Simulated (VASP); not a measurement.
The system is BaTiO3.

```
CELL_PARAMETERS angstrom
2.82737 1.63238 2.31839
-2.82737 1.63238 2.31839
0.00000 -3.26476 2.31839
ATOMIC_POSITIONS crystal
Ba 0.00000 0.00000 0.00000
Ti 0.48450 0.48450 0.48450
O 0.50860 0.50860 0.01750
O 0.01750 0.50860 0.50860
O 0.50860 0.01750 0.50860
```

Base run:

- Program: VASP 6.6.1
- Functional: PBEsol
- Potentials or basis: VASP PAW PBE potentials, release 64 (Ba_sv, Ti_sv, O)
- Cutoff: 600 eV
- k mesh: 4 × 4 × 4
- Occupations: fermi-dirac, width 0.02 eV
- Spin: no spin polarisation

Its results: band gap on the k mesh 2.34 eV (least direct gap 2.74 eV); pressure 0.5 GPa; largest force 0.130 eV/Å.

Q: The run is repeated on the same cell with these changes: functional from PBEsol to BLYP. What comes out?

A: Band gap on the k mesh 2.40 eV (least direct gap 2.79 eV); pressure 12.5 GPa; largest force 0.301 eV/Å.

BLYP binds less tightly than PBEsol, so the same cell stands under more pressure.

Caveats: the PAW data sets were made with another functional, which shifts forces and pressure a little; spin-orbit coupling is left out, which moves the levels of the heavy elements; the cell stands under pressure (at least some runs).

A k mesh can miss the band edges.

Wall times with 5 atoms in the input: PBEsol single point, 22 s; BLYP single point, 39 s. They ran on one MPI rank of AMD EPYC 7R13 (Zen 3). Launch command: `mpirun -np 1 vasp_std > vasp.out`. The times give a sense of scale, and aren't a controlled comparison. The hosts were shared, so the times are rough.
